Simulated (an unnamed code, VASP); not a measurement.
# C in VASP and in the unnamed code

The input INCAR:

```
SYSTEM = C
  ALGO = Normal
  EDIFF = 1E-6
  ENCUT = 600
  GGA_COMPAT = .FALSE.
  ISIF = 2
  ISMEAR = 0
  LASPH = .TRUE.
  LCHARG = .FALSE.
  LREAL = .FALSE.
  LWAVE = .FALSE.
  NBANDS = 11
  NELM = 120
  PREC = Accurate
  SIGMA = 0.15
```

The input KPOINTS:

```
k-points
0
G
  24 24 6
  0 0 0
```

The input POSCAR:

```
C
1.0
    2.4561701622      0.0000000000      0.0000000000
   -1.2280850811      2.3132275102      0.0000000000
    0.0000000000      0.0000000000      8.5238033600
C
2
Direct
    0.3333333333      0.6666666667      0.0000000000
    0.6666666667      0.3333333333      0.0000000000
```

Input for the unnamed code:

```yaml
crystal:
  lattice:
    - [2.4561701622, 0.0, 0.0]
    - [-1.2280850811, 2.3132275102, 0.0]
    - [0.0, 0.0, 8.52380336]
  atoms:
    - { symbol: C, position: [0.3333333333, 0.6666666667, 0.0] }
    - { symbol: C, position: [0.6666666667, 0.3333333333, 0.0] }
basis:
  ecutwfc: 420
kpoints:
  mp_grid: { grid: [24, 24, 6] }
hamiltonian:
  xc: lda
scf:
  occupations: { method: gaussian, width: 0.15 }
output:
  forces: true
  stress: true
  eigenvalues: true
```

Change from the starting cell: strain +0.0875 x Voigt [0, 1, 0, 0, 0, 0], atoms carried along.

Alike in both runs: task single point; functional LDA; k mesh 24 × 24 × 6; occupations gaussian, width 0.15 eV; no spin polarisation.

```csv
,VASP,unnamed code
version,VASP 6.6.1,unnamed code
potentials or method,"VASP PAW LDA potentials, release 64 (C)","scalar-relativistic, plane waves, PAW"
plane-wave cutoff (eV),600,420
valence electrons in the cell,8,8
```

|  | VASP | unnamed code | unnamed code less VASP |
| --- | --- | --- | --- |
| gap on the k mesh at the Fermi level (eV) | 0.53 | 0.53 | +0.001 |
| least direct gap on the mesh (eV) | 0.53 | 0.53 | +0.001 |
| rms of the force components (eV/Å) | 0.015 | 0.003 | -0.0123 |

LDA's correlation is that of Perdew and Zunger in VASP and of Perdew and Wang (1992) in the unnamed code. Atom by atom the forces differ by 0.012 eV/Å (rms over components).

Run times:

- unnamed code: 26 s of wall time on 1 thread of an Intel Xeon at 2.5 GHz (Skylake/Cascade Lake), started by `dft run input.yaml --threads 1 --pin off --max-ram 2560MiB --backend cpu --events-out ev --progress --plain --runs-dir out`.

Each time is that of a single run on a shared host, so it is rough. A time includes anything else that the run computed. The unnamed code was a development build. These times show the scale of the cost.
